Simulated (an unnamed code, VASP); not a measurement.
# HfTe2W2 in VASP and in the unnamed code

```
Hf Te W
1.0
     4.53256    0.00000    0.00000
    -2.26628    3.92531    0.00000
     0.00000    0.00000    8.00896
Hf Te W
1 2 2
Direct
  0.00000 0.00000 0.00000
  0.66667 0.33333 0.37612
  0.33333 0.66667 0.62388
  0.66667 0.33333 0.72595
  0.33333 0.66667 0.27405
```

Change from the starting cell: species swapped into the SrAl2Ge2 type (P-3m1, No. 164).

Alike in both runs: task single point; functional PBE; k mesh 6 × 6 × 2; occupations gaussian, width 0.1 eV; no spin polarisation.

```csv
,VASP,unnamed code
version,VASP 6.6.1,unnamed code
potentials or method,"VASP PAW PBE potentials, release 64 (Hf_pv, Te, W_sv)","scalar-relativistic, plane waves, PAW"
plane-wave cutoff (eV),520,420
valence electrons in the cell,50,86
```

The unnamed code gave:

```
gap on the k mesh at the Fermi level (eV)                     : none
pressure (GPa)                                                : -10.1
traceless stress, the component that is largest in VASP (GPa) : -1.93
rms of the force components (eV/Å)                            : 0.521
```

Problem. Estimate VASP's values.

Solution. gap on the k mesh at the Fermi level (eV): none; pressure (GPa): -10.2; traceless stress, the component that is largest in VASP (GPa): -1.97; rms of the force components (eV/Å): 0.523.

Atom by atom the forces differ by 0.005 eV/Å (rms over components). A gap of «none» marks a metal or a gap that the smearing closes. With one functional, cell and mesh, what is left measures potentials, basis and numerics. VASP's potentials hold 50 valence electrons a cell and the unnamed code's 86, so a difference there can come from the potentials and not from the codes.

The k mesh is coarse, so the values compare programs but aren't converged. Spin-orbit coupling is off throughout.

Cost of the runs:

- unnamed code: 7.6 s of wall time on 1 thread of an Intel Xeon Platinum 8259CL (Skylake/Cascade Lake), started by `dft run input.yaml --threads 1 --pin off --max-ram 2560MiB --backend cpu --events-out ev --progress --plain --runs-dir out`.

Each time is that of a single run on a host shared with other jobs, which can slow it. A time includes anything else that the run computed. The unnamed code was a development build.
